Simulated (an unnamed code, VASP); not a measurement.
## Two plane-wave programs on ScAl3

```xyz
4
Lattice="-1.9767 1.9767 4.3316 1.9767 -1.9767 4.3316 1.9767 1.9767 -4.3316" Properties=species:S:1:pos:R:3 pbc="T T T"
Sc    0.0000    0.0000    0.0000
Al    0.0000    1.9767    2.1658
Al    1.9767    0.0000    2.1658
Al    0.0000    0.0000    4.3316
```

Alike in both runs: functional LDA; k mesh 14 × 14 × 14; occupations gaussian, width 0.1 eV; no spin polarisation.

The unnamed code relaxed the structure, and its values are those at the end. VASP's run is a single point on that final structure, the one shown.

|  | VASP | unnamed code |
| --- | --- | --- |
| version | VASP 6.6.1 | unnamed code |
| potentials or method | VASP PAW LDA potentials, release 64 (Sc_sv, Al) | scalar-relativistic, plane waves, PAW |
| plane-wave cutoff (eV) | 520 | 420 |
| valence electrons in the cell | 20 | 20 |

```csv
,VASP,unnamed code,unnamed code less VASP
gap on the k mesh at the Fermi level (eV),none,none,-
pressure (GPa),0.1,0.0,-0.15
```

LDA's correlation is that of Perdew and Zunger in VASP and of Perdew and Wang (1992) in the unnamed code. A gap of «none» marks a metal or a gap that the smearing closes.

Cost of the runs:

- unnamed code: 169 s of wall time on 1 thread of an Intel Xeon at 2.5 GHz (Skylake/Cascade Lake), started by `dft run input.yaml --threads 1 --pin off --max-ram 3072MiB --backend cpu --events-out ev --progress --plain --runs-dir out`.

Each run was timed once on a host shared with other jobs, which can slow it. The unnamed code's time covers its whole relaxation, of 5 steps. The unnamed code was a development build. These times show the scale of the cost.
